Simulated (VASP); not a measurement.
InCo2N2: single point with PBE+D3(BJ)

InCo2N2:

```xyz
5
Lattice="2.7260 -1.5805 0.0000 2.7260 1.5805 0.0000 -1.9523 0.0000 7.5447" Properties=species:S:1:pos:R:3 pbc="T T T"
In    1.7498    0.0000    3.7723
Co    1.8207    0.0000    0.8156
Co    1.6790    0.0000    6.7291
N    -0.1374    0.0000    6.3752
N     3.6370    0.0000    1.1695
```

* Program: VASP 6.6.1
* Task: single point
* Functional: PBE
* Dispersion: D3(BJ)
* Potentials or basis: VASP PAW PBE potentials, release 64 (In_d, Co, N)
* Cutoff: 600 eV
* k mesh: 2 × 2 × 1
* Occupations: gaussian, width 0.1 eV
* Spin: collinear spin
* Starting moments: [0.02, 0.06, 0.06, 0.01, 0.01] μB

```json
{
  "Pressure": "-9.3 GPa",
  "Largest force": "1.519 eV/Å",
  "Net moment": "0.19 μB per cell",
  "Site moments": "In +0.02; Co +0.07; N +0.01 μB",
  "Valence electrons inside the program's atomic spheres": "In 11.31; Co 8.59; N 3.59",
  "Dispersion energy per atom": "-0.269 eV"
}
```

Forces on the atoms (eV/Å):
```
In   0.000  0.000  0.000
Co  -0.431  0.000  1.456
Co   0.431  0.000 -1.456
N    0.059  0.000  0.986
N   -0.059  0.000 -0.986
```

Stress tensor (GPa, compression positive):
```
 -4.84   0.00   1.48
  0.00  -7.98   0.00
  1.48   0.00 -14.96
```

Levels at points of the mesh, in eV from the Fermi level:
Spin up:
| k point | band 17 | band 18 | band 19 | band 20 | band 21 | band 22 | band 23 | band 24 | band 25 | band 26 |
| --- | --- | --- | --- | --- | --- | --- | --- | --- | --- | --- |
| (0.00, 0.00, 0.00) | -1.20 | -0.64 | -0.60 | 1.78 | 2.90 | 2.91 | 2.92 | 3.11 | 3.11 | 4.83 |
| (0.50, 0.00, 0.00) | -1.58 | -0.54 | -0.54 | -0.32 | -0.13 | 0.55 | 0.89 | 1.55 | 1.80 | 5.03 |
| (0.50, 0.50, 0.00) | -1.05 | -0.65 | -0.55 | -0.21 | -0.17 | 0.01 | 0.79 | 1.55 | 1.59 | 5.54 |
Spin down:
```
           k point  band 17  band 18  band 19  band 20  band 21  band 22  band 23  band 24  band 25  band 26
(0.00, 0.00, 0.00)    -1.15    -0.60    -0.54     1.82     2.95     2.97     2.99     3.16     3.20     4.85
(0.50, 0.00, 0.00)    -1.52    -0.46    -0.46    -0.29    -0.04     0.59     0.92     1.62     1.83     5.05
(0.50, 0.50, 0.00)    -1.01    -0.57    -0.50    -0.17    -0.11     0.05     0.83     1.59     1.63     5.57
```

Wall time 64 s on 1 thread of Intel(R) Xeon(R) Processor (Emerald Rapids), on a shared host, peak memory 0.26 GiB.

Caveat: the k points lie up to 1.16 Å⁻¹ apart, too coarse for converged energies, forces and pressures; spin-orbit coupling is left out, which moves the levels of the heavy elements; forces of over 1 eV/Å act on the atoms, so gaps and moduli don't describe the material at rest. With open d or f shells a metallic result of PBE can be an artefact of self-interaction; +U or a hybrid may open a gap.
